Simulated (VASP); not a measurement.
Here is a VASP 6.6.1 calculation.

Contents of INCAR:

```
PREC     = Accurate       # precision mode
ENCUT    = 420            # plane-wave cutoff, eV
EDIFF    = 1E-6           # SCF threshold, eV
ISMEAR   = -1             # smearing method
SIGMA    = 0.01           # smearing width, eV
LREAL    = Auto         
LASPH    = T              # aspherical terms in the spheres
NELM     = 120            # most SCF steps
ALGO     = Normal         # electronic algorithm
ISIF     = 2              # what is computed and relaxed
LWAVE    = F              # write WAVECAR
LCHARG   = F              # write CHGCAR
GGA      = PE             # functional
NELECT   = 128.0        
NBANDS   = 86             # bands
GGA_COMPAT= F
```

Contents of KPOINTS:

```
Automatic mesh
0
Gamma
  1 1 1
```

The input POSCAR:

```
B16P16H
1.0
   -4.5480984000      4.5480984000     -4.5480984000
    4.5480984000      4.5480984000      4.5480984000
    4.5480984000     -4.5480984000     -4.5480984000
B P H
16 16 1
Direct
    0.0061012312     -0.0040676341     -0.0010122912
    0.0002079990      0.2442420771      0.7326895126
    0.0059063146      0.4970944560      0.4970607056
    0.0040698328      0.7485124992      0.2439748225
    0.2508934283     -0.0054769044      0.7412644150
    0.2529063575      0.2500299906      0.4970556486
    0.2143213304      0.4594612553      0.2012989649
    0.2516828792      0.7475905754     -0.0026057044
    0.5105910857      0.0067369914      0.5045867082
    0.5044065230      0.2484194273      0.2440607925
    0.5035055970      0.4959400175     -0.0024761997
    0.5046943355      0.7487544685      0.7491285809
    0.7478410098     -0.0077726990      0.2381893277
    0.7505011325      0.2495351684     -0.0015741744
    0.7505318047      0.4957812698      0.7416316015
    0.7616515069      0.7537918485      0.5037660355
    0.0116912598      0.0060423055      0.7541200076
   -0.0016190283      0.2425595057      0.4855002697
   -0.0018618770      0.4990600027      0.2465406201
    0.0007004026      0.7444503619     -0.0068318663
    0.2565052242      0.0009427017      0.4962664176
    0.2558758403      0.2443123262      0.2475282857
    0.2460056713      0.4901506748     -0.0243085110
    0.2567179505      0.7502424530      0.7500822761
    0.5056804620      0.0001810647      0.2502918582
    0.4994753412      0.2445161477     -0.0072033402
    0.5058420680      0.5007598340      0.7501448298
    0.5513915442      0.7954052841      0.5454441135
    0.7591349607      0.0032862086     -0.0018151542
    0.7624437061      0.2567667621      0.7547032184
    0.7569042482      0.5005009346      0.4963037959
    0.7559436269      0.7500839252      0.2502422771
    0.3758215741      0.6277062959      0.3138369873
```

Potentials or basis: VASP PAW PBE potentials, release 64 (B, P, H).

Run with:

```console
$ cat potpaw_PBE.64/B/POTCAR potpaw_PBE.64/P/POTCAR potpaw_PBE.64/H/POTCAR > POTCAR
$ mpirun -np 1 vasp_gam > vasp.out
```

Task: Estimate the largest force.

Result: 0.047 eV/Å.

Forces on the atoms (eV/Å):
```
B   -0.002  0.000  0.000
B   -0.002 -0.003  0.001
B   -0.002 -0.002  0.001
B   -0.004 -0.001  0.003
B    0.002  0.001  0.001
B   -0.003 -0.003  0.003
B   -0.021 -0.031  0.016
B    0.000 -0.004  0.006
B    0.007  0.004  0.005
B   -0.005 -0.003  0.002
B   -0.001 -0.002 -0.002
B    0.003 -0.010 -0.002
B    0.002  0.001 -0.001
B    0.001 -0.002  0.005
B    0.002  0.001  0.000
B   -0.006  0.001 -0.003
P    0.001 -0.003  0.006
P    0.003  0.004 -0.002
P   -0.002  0.000  0.001
P    0.003  0.003  0.001
P   -0.002  0.005 -0.001
P    0.001  0.004  0.002
P   -0.002  0.008  0.001
P   -0.003  0.005 -0.004
P    0.000  0.000 -0.005
P    0.001  0.003 -0.002
P    0.005  0.003  0.002
P    0.000  0.013 -0.008
P   -0.005  0.004  0.006
P   -0.004  0.000  0.001
P    0.000  0.005  0.002
P    0.001  0.004 -0.003
H    0.034 -0.004 -0.032
```

Caveat: the k points lie up to 0.98 Å⁻¹ apart, too coarse for converged energies, forces and pressures; the cell carries a net charge on a neutralising background, which shifts energy and pressure.

Cost: the PBE single point behind this (33 atoms in its input) needed 36 s (wall time) on one MPI rank of Intel Xeon 8481C. The host was shared with other jobs.
